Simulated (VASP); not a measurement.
# Ni (P6_3/mmc) in VASP: further runs

Ni is run at these levels: r2SCAN; tasks: single point.

Everything below comes from runs of VASP 6.6.1. Logs are shortened: lines on timing, memory, paths and dates and some standing lists are left out, and cuts for length are marked.

## Step 1: The cell of the first run

Symmetry: P6_3/mmc, No. 194, hexagonal system. Conventional cell: a = 2.453 Å, b = 2.453 Å, c = 4.025 Å, α = 90.00°, β = 90.00°, γ = 120.00°. Ni (site symmetry -6m2) has 12 Ni at 2.45 to 2.46 Å within 3.2 Å.

## Step 2: Single point, r2SCAN, collinear spin, ferromagnetic start

File POSCAR:

```
Ni
1.0
    2.4530707025      0.0000000000      0.0000000000
   -1.2265353513      2.1244215457      0.0000000000
    0.0000000000      0.0000000000      4.0247602672
Ni
2
Direct
    0.3333333333      0.6666666667      0.2500000000
    0.6666666667      0.3333333333      0.7500000000
```

File INCAR.step1:

```
PREC = Accurate ; ENCUT = 520
ISMEAR = 0 ; SIGMA = 0.1
LREAL = F ; LASPH = T
NELM = 150 ; ISPIN = 2
MAGMOM = 1.04 1.04 ; LMAXMIX = 4
NBANDS = 21 ; GGA = PE
ALGO = Normal ; EDIFF = 1E-4
LWAVE = T ; LCHARG = F
```

File INCAR.step2:

```
PREC = Accurate ; ENCUT = 520
EDIFF = 1E-7 ; ISMEAR = 0
SIGMA = 0.1 ; LREAL = F
LASPH = T ; NELM = 150
ALGO = Normal ; ISIF = 2
LWAVE = F ; LCHARG = F
ISPIN = 2 ; MAGMOM = 1.04 1.04
LORBIT = 11 ; LMAXMIX = 4
METAGGA = R2SCAN ; LMIXTAU = T
NBANDS = 21 ; ISTART = 1
```

File KPOINTS:

```
Automatic mesh
0
Gamma
  6 6 4
```

Potentials or basis: VASP PAW PBE potentials, release 64 (Ni).

Launch:

```bash
> cat potpaw_PBE.64/Ni/POTCAR > POTCAR
> cp INCAR.step1 INCAR
> mpirun -np 1 vasp_std > vasp.out
> cp INCAR.step2 INCAR
> mpirun -np 1 vasp_std > vasp.out
```

OUTCAR:

```text
PREC = Accurate
   ENCUT = 520
   EDIFF = 1E-7
   ISMEAR = 0
   LREAL = F
   LASPH = T
   NELM = 150
   ISIF = 2
   ISPIN = 2
   LORBIT = 11
   METAGGA = R2SCAN
   ISTART = 1

 ion  position               nearest neighbor table
   1  0.333  0.667  0.250-   2 2.46   2 2.46   2 2.46   2 2.46   2 2.46   2 2.46
   2  0.667  0.333  0.750-   1 2.46   1 2.46   1 2.46   1 2.46   1 2.46   1 2.46

  LATTYP: Found a hexagonal cell.
 ALAT       =     2.4530707025
 C/A-ratio  =     1.6407029211

  Lattice vectors:

 A1 = (   2.4530707025,   0.0000000000,   0.0000000000)
 A2 = (  -1.2265353513,   2.1244215457,   0.0000000000)
 A3 = (   0.0000000000,   0.0000000000,   4.0247602672)

Analysis of symmetry for initial positions (statically):
=====================================================================
 Subroutine PRICEL returns:
 Original cell was already a primitive cell.

 Routine SETGRP: Setting up the symmetry group for a
 hexagonal supercell.

 Subroutine GETGRP returns: Found 24 space group operations
 (whereof 12 operations were pure point group operations)
 out of a pool of 24 trial point group operations.

The static configuration has the point symmetry D_3d.
 The point group associated with its full space group is D_6h.

Analysis of symmetry for dynamics (positions and initial velocities):
=====================================================================
 Subroutine PRICEL returns:
 Original cell was already a primitive cell.

 Routine SETGRP: Setting up the symmetry group for a
 hexagonal supercell.

 Subroutine GETGRP returns: Found 24 space group operations
 (whereof 12 operations were pure point group operations)
 out of a pool of 24 trial point group operations.

The dynamic configuration has the point symmetry D_3d.
 The point group associated with its full space group is D_6h.

Analysis of structural, dynamic, and magnetic symmetry:
=====================================================================
 Subroutine PRICEL returns:
 Original cell was already a primitive cell.

 Routine SETGRP: Setting up the symmetry group for a
 hexagonal supercell.

 Subroutine GETGRP returns: Found 24 space group operations
 (whereof 12 operations were pure point group operations)
 out of a pool of 24 trial point group operations.

The overall configuration has the point symmetry D_3d.
 The point group associated with its full space group is D_6h.

 Subroutine INISYM returns: Found 24 space group operations
 (whereof 12 operations are pure point group operations),
 and found     1 'primitive' translations

----------------------------------------------------------------------------------------

                                     Primitive cell

  volume of cell :      20.9745

  direct lattice vectors                    reciprocal lattice vectors
     2.453070702  0.000000000  0.000000000     0.407652335  0.235358185  0.000000000
    -1.226535351  2.124421546  0.000000000     0.000000000  0.470716371  0.000000000
     0.000000000  0.000000000  4.024760267     0.000000000  0.000000000  0.248462004

  length of vectors
     2.453070702  2.453070703  4.024760267     0.470716371  0.470716371  0.248462004

  position of ions in fractional coordinates (direct lattice)
     0.333333333  0.666666667  0.250000000
     0.666666667  0.333333333  0.750000000

  ion indices of the primitive-cell ions
   primitive index   ion index
                 1           1
                 2           2

----------------------------------------------------------------------------------------

 KPOINTS: Automatic mesh

Automatic generation of k-mesh.
 Grid dimensions read from file:
 generate k-points for:    6    6    4

 Generating k-lattice:

  Cartesian coordinates                     Fractional coordinates (reciprocal lattice)
     0.067942056  0.039226364  0.000000000     0.166666667  0.000000000  0.000000000
     0.000000000  0.078452728  0.000000000     0.000000000  0.166666667  0.000000000
     0.000000000  0.000000000  0.062115501     0.000000000  0.000000000  0.250000000

  Length of vectors
     0.078452728  0.078452728  0.062115501

  Shift w.r.t. Gamma in fractional coordinates (k-lattice)
     0.000000000  0.000000000  0.000000000

 Subroutine IBZKPT returns following result:
 ===========================================

 Found     21 irreducible k-points:

 Following reciprocal coordinates:
            Coordinates               Weight
  0.000000  0.000000  0.000000      1.000000
  0.166667  0.000000  0.000000      6.000000
  0.333333 -0.000000  0.000000      6.000000
  0.500000  0.000000  0.000000      3.000000
  0.166667  0.166667  0.000000      6.000000
  0.333333  0.166667  0.000000     12.000000
[... 13 lines left out ...]
  0.333333  0.166667  0.500000     12.000000
  0.333333  0.333333  0.500000      2.000000
   k-points           NKPTS =     21   k-points in BZ     NKDIM =     21   number of bands    NBANDS=     21
   number of dos      NEDOS =    301   number of ions     NIONS =      2
   total plane-waves  NPLWV =   9720
   dimension x,y,z NGX =    18 NGY =   18 NGZ =   30
   dimension x,y,z NGXF=    36 NGYF=   36 NGZF=   60
   ions per type =               2
   NGX,Y,Z   is equivalent  to a cutoff of  12.20, 12.20, 12.39 a.u.
   NGXF,Y,Z  is equivalent  to a cutoff of  24.40, 24.40, 24.78 a.u.
 SYSTEM =  unknown system
   PREC   = accura    normal or accurate (medium, high low for compatibility)
   ISTART =      1    job   : 0-new  1-cont  2-samecut
   ICHARG =      0    charge: 1-file 2-atom 10-const
   ISPIN  =      2    spin polarized calculation?
   LNONCOLLINEAR =      F non collinear calculations
   LSORBIT =      F    spin-orbit coupling
   LASPH  =      T    aspherical Exc in radial PAW
   ENCUT  =  520.0 eV  38.22 Ry    6.18 a.u.   4.56  4.56  7.48*2*pi/ulx,y,z
   NELM   =    150;   NELMIN=  2; NELMDL=  0     # of ELM steps
   EDIFF  = 0.1E-06   stopping-criterion for ELM
   LREAL  =      F    real-space projection
   EDIFFG = 0.1E-05   stopping-criterion for IOM
   NSW    =      0    number of steps for IOM
   IBRION =     -1    ionic relax: 0-MD 1-quasi-New 2-CG
   NFREE  =      0    steps in history (QN), initial steepest desc. (CG)
   ISIF   =      2    stress and relaxation
   ISYM   =      2    0-nonsym 1-usesym 2-fastsym
   POTIM  = 0.5000    time-step for ionic-motion
   TEBEG  =    0.0;   TEEND  =   0.0 temperature during run
   PSTRESS=    0.0 pullay stress
   NELECT =      20.0000    total number of electrons
   NUPDOWN=      -1.0000    fix difference up-down
   EMIN   =  10.00;   EMAX   =-10.00  energy-range for DOS
   EFERMI =   0.00;   METHOD = LEGACY
   ISMEAR =     0;   SIGMA  =   0.10  broadening in eV -4-tet -1-fermi 0-gaus
   EFERMI_NEDOS =   21; number of points for ismear=-14 and -15
   IALGO  =     38    algorithm
   IMIX   =      4    mixing-type and parameters
     AMIX     =   0.40;   BMIX     =  1.00
     AMIX_MAG =   1.60;   BMIX_MAG =  1.00
  volume/ion in A,a.u.               =      10.49        70.77
  Fermi-wavevector in a.u.,A,eV,Ry     =   1.611343  3.044996 35.326509  2.596425
  Thomas-Fermi vector in A             =   2.706748
   LORBIT       =     11    0 simple, 1 ext, 2 COOP (PROOUT), +10 PAW based schemes
   METAGGA = R2SCAN    functional components
   LHFCALC =     F    Hartree Fock is set to
   AEXX    =    0.0000 exact exchange contribution
   IVDW    =     0    specifies the selected vdW correction
   LEPSILON=     F    determine dielectric tensor
   LRPA    =     F    only Hartree local field effects (RPA)
 spin polarized calculation
 Gauss-broadening in eV      SIGMA  =   0.10
  energy-cutoff  :      520.00
  volume of cell :       20.97
 maximum number of plane-waves:       578
   NGX =  9   NGY =  9   NGZ = 15

 number of electron      19.9999987 magnetization       1.3611044

 Free energy of the ion-electron system (eV)
  ---------------------------------------------------
  ext. energy  EPLUGINS =         0.00000000
  ---------------------------------------------------
  free energy    TOTEN  =       -23.83209208 eV

  energy without entropy =      -23.81966572  energy(sigma->0) =      -23.82587890

 E-fermi :   9.8041     XC(G=0): -14.6323

 val. band max:        9.8007434031   @ k =   0.1667   0.0000   0.5000
 cond. band min:       9.8249136891   @ k =   0.0000   0.0000   0.2500
 fundamental gap:      0.0241702861
 Fermi energy:         9.8040688728

 spin component 1

 k-point     1 :       0.0000    0.0000    0.0000
  band No.  band energies     occupation
      1       0.1691      1.00000
      2       4.4541      1.00000
      3       6.9521      1.00000
      4       7.0681      1.00000
      5       7.0684      1.00000
      6       7.3505      1.00000
[... 13 lines left out ...]
     20      37.3015      0.00000
     21      42.0869      0.00000

 k-point     2 :       0.1667    0.0000    0.0000
  band No.  band energies     occupation
      1       1.1743      1.00000
      2       4.9858      1.00000
      3       6.5634      1.00000
      4       6.7358      1.00000
      5       7.1164      1.00000
      6       7.4360      1.00000
[... 13 lines left out ...]
     20      40.0140      0.00000
     21      40.7733      0.00000

 k-point     3 :       0.3333   -0.0000    0.0000
  band No.  band energies     occupation
      1       3.6160      1.00000
      2       5.2548      1.00000
      3       5.5338      1.00000
      4       6.4871      1.00000
      5       7.0577      1.00000
      6       7.1190      1.00000
[... 13 lines left out ...]
     20      37.8189      0.00000
     21      39.2617      0.00000
[... 385 lines left out ...]
 k-point    20 :       0.3333    0.1667    0.5000
  band No.  band energies     occupation
      1       5.0193      1.00000
      2       5.0193      1.00000
      3       6.1250      1.00000
      4       6.1250      1.00000
      5       7.0665      1.00000
      6       7.0665      1.00000
[... 13 lines left out ...]
     20      36.7389      0.00000
     21      39.6639      0.00000

 k-point    21 :       0.3333    0.3333    0.5000
  band No.  band energies     occupation
      1       5.7846      1.00000
      2       5.7846      1.00000
      3       5.9000      1.00000
      4       5.9000      1.00000
      5       6.6667      1.00000
      6       6.6667      1.00000
[... 13 lines left out ...]
     20      34.4520      0.00000
     21      38.4768      0.00000
 Fermi energy:         9.8040688728

 spin component 2

 k-point     1 :       0.0000    0.0000    0.0000
  band No.  band energies     occupation
      1      -0.0682      1.00000
      2       4.8988      1.00000
      3       7.8703      1.00000
      4       8.0117      1.00000
      5       8.0118      1.00000
      6       8.3222      1.00000
[... 13 lines left out ...]
     20      37.5033      0.00000
     21      42.2471      0.00000

 k-point     2 :       0.1667    0.0000    0.0000
  band No.  band energies     occupation
      1       0.9485      1.00000
      2       5.4942      1.00000
      3       7.3916      1.00000
      4       7.4268      1.00000
      5       8.0458      1.00000
      6       8.4173      1.00000
[... 13 lines left out ...]
     20      40.1679      0.00000
     21      40.8903      0.00000

 k-point     3 :       0.3333   -0.0000    0.0000
  band No.  band energies     occupation
      1       3.5367      1.00000
      2       5.9365      1.00000
      3       6.2633      1.00000
      4       7.1138      1.00000
      5       7.9898      1.00000
      6       8.1407      1.00000
[... 13 lines left out ...]
     20      38.0650      0.00000
     21      39.4458      0.00000
[... 385 lines left out ...]
 k-point    20 :       0.3333    0.1667    0.5000
  band No.  band energies     occupation
      1       5.5907      1.00000
      2       5.5907      1.00000
      3       6.8961      1.00000
      4       6.8961      1.00000
      5       7.8181      1.00000
      6       7.8181      1.00000
[... 13 lines left out ...]
     20      36.8639      0.00000
     21      39.8659      0.00000

 k-point    21 :       0.3333    0.3333    0.5000
  band No.  band energies     occupation
      1       6.5816      1.00000
      2       6.5816      1.00000
      3       6.6002      1.00000
      4       6.6002      1.00000
      5       7.3153      1.00000
      6       7.3153      1.00000
[... 13 lines left out ...]
     20      34.5231      0.00000
     21      38.6261      0.00000

------------------------ aborting loop because EDIFF is reached ----------------------------------------

  FORCE on cell =-STRESS in cart. coord.  units (eV):
  Direction    XX          YY          ZZ          XY          YZ          ZX
  --------------------------------------------------------------------------------------
  -------------------------------------------------------------------------------------
  Total        0.0370496      0.0370496      0.0453801     -0.0000000      0.0000000      0.0000000
  in kB        2.8301138      2.8301138      3.4664561     -0.0000000      0.0000000      0.0000000
  external PRESSURE =       3.0422279 kB  Pullay stress =       0.0000000 kB

 VOLUME and BASIS-vectors are now :
 -----------------------------------------------------------------------------
  energy-cutoff  :      520.00
  volume of cell :       20.97
      direct lattice vectors                 reciprocal lattice vectors
     2.453070702  0.000000000  0.000000000     0.407652335  0.235358185  0.000000000
    -1.226535351  2.124421546  0.000000000     0.000000000  0.470716371  0.000000000
     0.000000000  0.000000000  4.024760267     0.000000000  0.000000000  0.248462004

 POSITION                                       TOTAL-FORCE (eV/Angst)
 -----------------------------------------------------------------------------------
     -0.00000      1.41628      1.00619         0.000000     -0.000000      0.000000
      1.22654      0.70814      3.01857        -0.000000      0.000000      0.000000
 -----------------------------------------------------------------------------------
    total drift:                               -0.000000      0.000000     -0.000000

  FREE ENERGIE OF THE ION-ELECTRON SYSTEM (eV)
  ---------------------------------------------------
  free  energy   TOTEN  =       -23.8320920846 eV

  energy  without entropy=      -23.8196657190  energy(sigma->0) =      -23.82587890

 total charge

# of ion       s       p       d       tot
------------------------------------------
    1        0.527   0.548   8.340   9.415
    2        0.527   0.548   8.340   9.415
--------------------------------------------------
tot          1.053   1.096  16.680  18.829

 magnetization (x)

# of ion       s       p       d       tot
------------------------------------------
    1       -0.006  -0.041   0.747   0.700
    2       -0.006  -0.041   0.747   0.700
--------------------------------------------------
tot         -0.013  -0.083   1.494   1.399
```

It took 39 s on 1 thread of Intel Xeon 6975P-C (Granite Rapids), shared host; peak memory 0.14 GiB.

Results:

* Free energy: -23.8321 eV
* Pressure: 0.3 GPa
* Net moment: 1.36 μB per cell
* Site moments: Ni +0.70 μB
* Valence electrons inside the program's atomic spheres: Ni 9.41

Levels at points of the mesh, in eV from the Fermi level:
Spin up:
| k point | band 7 | band 8 | band 9 | band 10 | band 11 | band 12 | band 13 | band 14 | band 15 | band 16 |
| --- | --- | --- | --- | --- | --- | --- | --- | --- | --- | --- |
| (0.00, 0.00, 0.00) | -2.45 | -2.14 | -2.14 | -1.14 | -1.14 | -0.49 | 5.97 | 23.78 | 26.10 | 26.10 |
| (0.50, 0.00, 0.00) | -2.42 | -0.96 | -0.91 | -0.78 | 1.08 | 3.16 | 9.81 | 10.57 | 12.89 | 14.20 |
| (0.00, 0.00, 0.50) | -2.80 | -2.80 | -1.43 | -1.43 | -1.43 | -1.43 | 15.14 | 15.14 | 24.57 | 24.57 |
| (0.50, 0.00, 0.50) | -1.32 | -1.32 | -0.83 | -0.83 | 1.44 | 1.44 | 7.19 | 7.19 | 19.42 | 19.42 |
Spin down:
```tsv
k point	band 7	band 8	band 9	band 10	band 11	band 12	band 13	band 14
(0.00, 0.00, 0.00)	-1.48	-0.99	-0.99	-0.72	0.08	0.08	6.49	23.65
(0.50, 0.00, 0.00)	-1.53	0.18	0.28	0.32	1.66	3.61	9.97	10.71
(0.00, 0.00, 0.50)	-1.84	-1.84	-0.24	-0.24	-0.24	-0.24	15.31	15.31
(0.50, 0.00, 0.50)	-0.51	-0.51	0.27	0.27	1.58	1.58	7.66	7.66
```

Caveat: the k points lie up to 0.49 Å⁻¹ apart; the PAW data sets were made with another functional, which shifts forces and pressure a little.

[end of part 1 of 2]
